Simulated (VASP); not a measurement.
Input of a VASP 6.6.1 run:

Contents of INCAR:

```
PREC = Accurate
ENCUT = 520
EDIFF = 1E-6
ISMEAR = 0
SIGMA = 0.02
LREAL = False
LASPH = True
NELM = 120
ALGO = Normal
ISIF = 2
LWAVE = False
LCHARG = False
LDIPOL = True
IDIPOL = 3
DIPOL = 0.5 0.5 0.500
GGA = PE
NBANDS = 11
GGA_COMPAT = False
NELMDL = -8
```

KPOINTS

```
regular mesh
0
Gamma
  9 9 1
```

The input POSCAR:

```
AlN
1.0
    3.1830000000      0.0000000000      0.0000000000
   -1.5915000000      2.7565588602      0.0000000000
    0.0000000000      0.0000000000     28.0000000000
Al N
1 1
Direct
    0.3333333333      0.6666666667      0.5051071429
    0.6666666667      0.3333333333      0.4948928571
```

Potentials or basis: VASP PAW PBE potentials, release 64 (Al, N).

Command:

```console
$ cat potpaw_PBE.64/Al/POTCAR potpaw_PBE.64/N/POTCAR > POTCAR
$ mpirun -np 1 vasp_std > vasp.out
```

**Question.** Estimate the band gap on the k mesh.

**Answer.** 2.28 eV (least direct gap 2.86 eV).

**Question.** Predict the largest force.

**Answer.** 1.738 eV/Å.

Forces on the atoms (eV/Å):
```
Al   0.000  0.000 -1.738
N    0.000  0.000  1.738
```

Cost: the PBE single point behind this (2 atoms in its input) took 36 s of wall time on one MPI rank of Intel Xeon 8481C. The host was shared with other jobs.
